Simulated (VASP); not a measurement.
# CoSn (P6/mmm) in VASP: a series of runs, part 2 of 2

VASP 6.6.1. Earlier steps stand in the parts before.

### Step 4. Single point, PBEsol

File INCAR:

```
ALGO = Normal
EDIFF = 1E-6
ENCUT = 600
GGA = PS
GGA_COMPAT = F
ISIF = 2
ISMEAR = -1
LASPH = T
LCHARG = T
LELF = T
LREAL = F
LVHAR = T
LWAVE = F
NBANDS = 44
NELM = 120
PREC = Accurate
SIGMA = 0.05
```

File KPOINTS:

```
k-points
0
Gamma
  6 6 7
```

File POSCAR:

```
CoSn
1.0
    5.2460399276      0.0000000000      0.0000000000
   -2.6230199638      4.5432038466      0.0000000000
    0.0000000000      0.0000000000      4.1875903000
Sn Co
3 3
Direct
    0.0000000000      0.0000000000      0.0000000000
    0.3333333333      0.6666666667      0.5000000000
    0.6666666667      0.3333333333      0.5000000000
    0.5000000000      0.0000000000      0.0000000000
    0.5000000000      0.5000000000      0.0000000000
    0.0000000000      0.5000000000      0.0000000000
```

Potentials or basis: VASP PAW PBE potentials, release 64 (Sn_d, Co).

The run is started by

```bash
$ cat potpaw_PBE.64/Sn_d/POTCAR potpaw_PBE.64/Co/POTCAR > POTCAR
$ mpirun -np 1 vasp_std > vasp.out
```

OUTCAR:

```text
EDIFF = 1E-6
   ENCUT = 600
   GGA = PS
   ISIF = 2
   ISMEAR = -1
   LASPH = T
   LREAL = F
   NELM = 120
   PREC = Accurate

 ion  position               nearest neighbor table
   1  0.000  0.000  0.000-   4 2.62   4 2.62   6 2.62   6 2.62   5 2.62   5 2.62   3 3.68   3 3.68
                             2 3.68   2 3.68   2 3.68   3 3.68   2 3.68   3 3.68   2 3.68   3 3.68
   2  0.333  0.667  0.500-   6 2.58   6 2.58   4 2.58   4 2.58   5 2.58   5 2.58   3 3.03   3 3.03
                             3 3.03   1 3.68   1 3.68   1 3.68   1 3.68   1 3.68   1 3.68
   3  0.667  0.333  0.500-   6 2.58   6 2.58   4 2.58   4 2.58   5 2.58   5 2.58   2 3.03   2 3.03
                             2 3.03   1 3.68   1 3.68   1 3.68   1 3.68   1 3.68   1 3.68
   4  0.500  0.000  0.000-   2 2.58   3 2.58   2 2.58   3 2.58   1 2.62   1 2.62   6 2.62   5 2.62
                             5 2.62   6 2.62
   5  0.500  0.500  0.000-   2 2.58   3 2.58   2 2.58   3 2.58   6 2.62   6 2.62   1 2.62   4 2.62
                             4 2.62   1 2.62
   6  0.000  0.500  0.000-   2 2.58   3 2.58   2 2.58   3 2.58   5 2.62   5 2.62   1 2.62   1 2.62
                             4 2.62   4 2.62

  LATTYP: Found a hexagonal cell.
 ALAT       =     5.2460399276
 C/A-ratio  =     0.7982383584

  Lattice vectors:

 A1 = (   5.2460399276,   0.0000000000,   0.0000000000)
[... 193 lines left out ...]
  band No.  band energies     occupation
      1     -11.3892      2.00000
      2     -11.2944      2.00000
      3     -11.2944      2.00000
      4     -11.2772      2.00000
      5     -11.2772      2.00000
      6     -11.1997      2.00000
[... 1117 lines left out ...]
     43      15.7607      0.00000
     44      17.4788      0.00000

 [... further k-points ...]

------------------------ aborting loop because EDIFF is reached ----------------------------------------

  FORCE on cell =-STRESS in cart. coord.  units (eV):
  Direction    XX          YY          ZZ          XY          YZ          ZX
  --------------------------------------------------------------------------------------
  -------------------------------------------------------------------------------------
  Total       -1.3251525     -1.3251525     -1.2916996      0.0000000     -0.0000000      0.0000000
  in kB      -21.2724949    -21.2724949    -20.7354809      0.0000000     -0.0000000      0.0000000
  external PRESSURE =     -21.0934903 kB  Pullay stress =       0.0000000 kB

 VOLUME and BASIS-vectors are now :
 -----------------------------------------------------------------------------
  energy-cutoff  :      600.00
  volume of cell :       99.81
      direct lattice vectors                 reciprocal lattice vectors
     5.246039928  0.000000000  0.000000000     0.190619975  0.110054494  0.000000000
    -2.623019964  4.543203847  0.000000000     0.000000000  0.220108988  0.000000000
     0.000000000  0.000000000  4.187590300     0.000000000  0.000000000  0.238800821

 POSITION                                       TOTAL-FORCE (eV/Angst)
 -----------------------------------------------------------------------------------
      0.00000      0.00000      0.00000        -0.000000      0.000000      0.000000
     -0.00000      3.02880      2.09380        -0.000000      0.000000      0.000000
      2.62302      1.51440      2.09380         0.000000     -0.000000      0.000000
      2.62302      0.00000      0.00000        -0.000000      0.000000      0.000000
      1.31151      2.27160      0.00000        -0.000000      0.000000      0.000000
     -1.31151      2.27160      0.00000        -0.000000      0.000000      0.000000
 -----------------------------------------------------------------------------------
    total drift:                                0.000000      0.000000     -0.000000

  FREE ENERGIE OF THE ION-ELECTRON SYSTEM (eV)
  ---------------------------------------------------
  free  energy   TOTEN  =       -36.9690384127 eV

  energy  without entropy=      -36.9496269896  energy(sigma->0) =      -36.95933270
```

OSZICAR:

```text
N       E                     dE             d eps       ncg     rms          rms(c)
DAV:   1     0.728592144793E+03    0.72859E+03   -0.34082E+04  2472   0.273E+03
DAV:   2     0.780681540789E+02   -0.65052E+03   -0.63075E+03  2464   0.643E+02
DAV:   3    -0.337987445988E+02   -0.11187E+03   -0.10835E+03  2520   0.238E+02
DAV:   4    -0.399146770706E+02   -0.61159E+01   -0.60618E+01  2816   0.615E+01
DAV:   5    -0.400967714608E+02   -0.18209E+00   -0.18199E+00  3340   0.969E+00    0.161E+01
DAV:   6    -0.421508540968E+02   -0.20541E+01   -0.33683E+01  2836   0.579E+01    0.173E+01
DAV:   7    -0.372088303491E+02    0.49420E+01   -0.18741E+01  2780   0.444E+01    0.495E+00
DAV:   8    -0.369960785797E+02    0.21275E+00   -0.16014E+00  2608   0.822E+00    0.146E+00
DAV:   9    -0.369712862077E+02    0.24792E-01   -0.16645E-01  2928   0.449E+00    0.491E-01
DAV:  10    -0.369706264213E+02    0.65979E-03   -0.15003E-02  2848   0.105E+00    0.320E-01
DAV:  11    -0.369690844000E+02    0.15420E-02   -0.15813E-03  3120   0.354E-01    0.137E-01
DAV:  12    -0.369690353689E+02    0.49031E-04   -0.32452E-04  3156   0.145E-01    0.385E-02
DAV:  13    -0.369690398152E+02   -0.44463E-05   -0.36025E-05  2904   0.589E-02    0.124E-02
DAV:  14    -0.369690387447E+02    0.10705E-05   -0.19391E-06  2192   0.147E-02    0.501E-03
DAV:  15    -0.369690384127E+02    0.33199E-06   -0.10567E-06  1496   0.892E-03
   1 F= -.36969038E+02 E0= -.36959333E+02  d E =-.194114E-01
```

Wall time 4.5 min (1 thread of Intel Xeon 8481C, shared host); peak memory 0.31 GiB.

What came out:

```yaml
Free_energy: -36.9690 eV
Pressure: -2.1 GPa
Band_gap_on_the_k_mesh: zero (an odd number of electrons rules out a gap without spin polarisation)
```

Caveat: the PAW data sets were made with another functional, which shifts forces and pressure a little; spin-orbit coupling is left out, which moves the levels of the heavy elements; the run has no spin polarisation.

### Step 5. The runs side by side

```csv
spin,fixed moment (μB),k mesh,cutoff (eV),pressure (GPa),moment (μB)
"collinear, ferromagnetic start",4.5,5 × 5 × 6,520,3.3,4.50
"collinear, ferromagnetic start",6.0,5 × 5 × 6,520,7.3,6.00
off,-,6 × 6 × 7,600,-2.1,-
```

Alike in all rows: task single point; level PBEsol; potentials or basis VASP PAW PBE potentials, release 64 (Sn_d, Co); cell as given; smearing fermi-dirac 0.05 eV.

Caveats: the PAW data sets were made with another functional, which shifts forces and pressure a little; spin-orbit coupling is left out, which moves the levels of the heavy elements; the total moment is fixed, so each spin has its own Fermi level and the state may be an excited one (at least some runs); the cell stands under pressure (at least some runs); the stress differs along the axes, from 5 to 12 GPa (at least some runs).

Total energies depend on the potentials used, so only differences within one code and one set of settings carry meaning.
